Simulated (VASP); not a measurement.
Here is a VASP 6.6.1 calculation.

Contents of INCAR:

```
PREC = Accurate
ENCUT = 500
EDIFF = 1E-6
ISMEAR = 0
SIGMA = 0.01
LREAL = F
LASPH = T
NELM = 120
ALGO = Normal
ISIF = 2
LWAVE = F
LCHARG = F
NBANDS = 11
GGA_COMPAT = F
```

Contents of KPOINTS:

```
regular mesh
0
Gamma
  8 8 8
```

Contents of POSCAR:

```
BP
1.0
    0.0000000000      2.2690000000      2.2690000000
    2.2690000000      0.0000000000      2.2690000000
    2.2690000000      2.2690000000      0.0000000000
B P
1 1
Direct
    0.0000000000      0.0000000000      0.0000000000
    0.7500000000      0.7500000000      0.7500000000
```

Potentials or basis: VASP PAW LDA potentials, release 64 (B, P).

Launch:

```bash
$ cat potpaw_LDA.64/B/POTCAR potpaw_LDA.64/P/POTCAR > POTCAR
$ mpirun -np 1 vasp_std > vasp.out
```

**Question.** Estimate the pressure.

**Answer.** -5.3 GPa.

**Question.** What does it give for the band gap on the k mesh?

**Answer.** 1.22 eV (least direct gap 3.38 eV).

Caveat: the cell stands under tension. A k mesh can miss the band edges.

Run time: the LDA single point behind this (2 atoms in its input) took 6.7 s of wall time on one MPI rank of Intel Xeon Platinum 8259CL (Skylake/Cascade Lake). The host was shared, so the time is rough.
